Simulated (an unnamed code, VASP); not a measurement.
AlP in VASP and in the unnamed code

Contents of INCAR:

```
PREC = Accurate ; ENCUT = 400
EDIFF = 1E-6 ; ISMEAR = 0
SIGMA = 0.01 ; LREAL = False
LASPH = True ; NELM = 120
ALGO = Normal ; ISIF = 2
LWAVE = False ; LCHARG = True
LDIPOL = True ; IDIPOL = 3
DIPOL = 0.5 0.5 0.333 ; GGA = PE
LELF = True ; LVHAR = True
LVACPOTAV = True ; NBANDS = 11
GGA_COMPAT = False ; NELMDL = -8
```

The input KPOINTS:

```
Automatic mesh
0
Gamma
  6 6 1
```

Contents of POSCAR:

```
AlP
1.0
    3.9177488631      0.0000000000      0.0000000000
   -1.9588744315      3.3928700411      0.0000000000
    0.0000000000      0.0000000000     24.6000000000
Al P
1 1
Direct
    0.3333333333      0.6666666667      0.3332895080
    0.6666666667      0.3333333333      0.3333771587
```

Input for the unnamed code:

```yaml
crystal:
  lattice:
    - [3.9177488631, 0.0, 0.0]
    - [-1.9588744315, 3.3928700411, 0.0]
    - [0.0, 0.0, 24.6]
  atoms:
    - { symbol: Al, position: [0.3333333333, 0.6666666667, 0.333289508] }
    - { symbol: P, position: [0.6666666667, 0.3333333333, 0.3333771587] }
  periodic: [true, true, false]
kpoints:
  mp_grid: { grid: [6, 6, 1] }
hamiltonian:
  xc: pbe
scf:
  occupations: { method: fixed }
output:
  optics:
    e_range: [0, 15]
    de: 0.2
    sigma: 0.03
    scissors: 1.0
    scheme: fermi_dirac
    bands: auto
```

Alike in both runs: task single point; functional PBE; k mesh 6 × 6 × 1; no spin polarisation.

|  | VASP | unnamed code |
| --- | --- | --- |
| version | VASP 6.6.1 | unnamed code |
| potentials or method | VASP PAW PBE potentials, release 64 (Al, P) | plane waves, PAW |
| plane-wave cutoff (eV) | 400 | 420 |
| occupations | gaussian, width 0.01 eV | fixed |
| valence electrons in the cell | 8 | 8 |

|  | VASP | unnamed code | unnamed code less VASP |
| --- | --- | --- | --- |
| gap on the k mesh at the Fermi level (eV) | 2.37 | 2.37 | -0.006 |

How long it took:

- unnamed code: 10 s of wall time on 2 threads of an AMD EPYC 7R13 (Zen 3), started by `dft run input.yaml --threads 2 --pin off --max-ram 20275MiB --backend cpu --events-out ev --progress --plain --runs-dir out`.

Each time is that of a single run on a host shared with other jobs, which can slow it. A time includes anything else that the run computed. The unnamed code was a development build. These times show the scale of the cost.
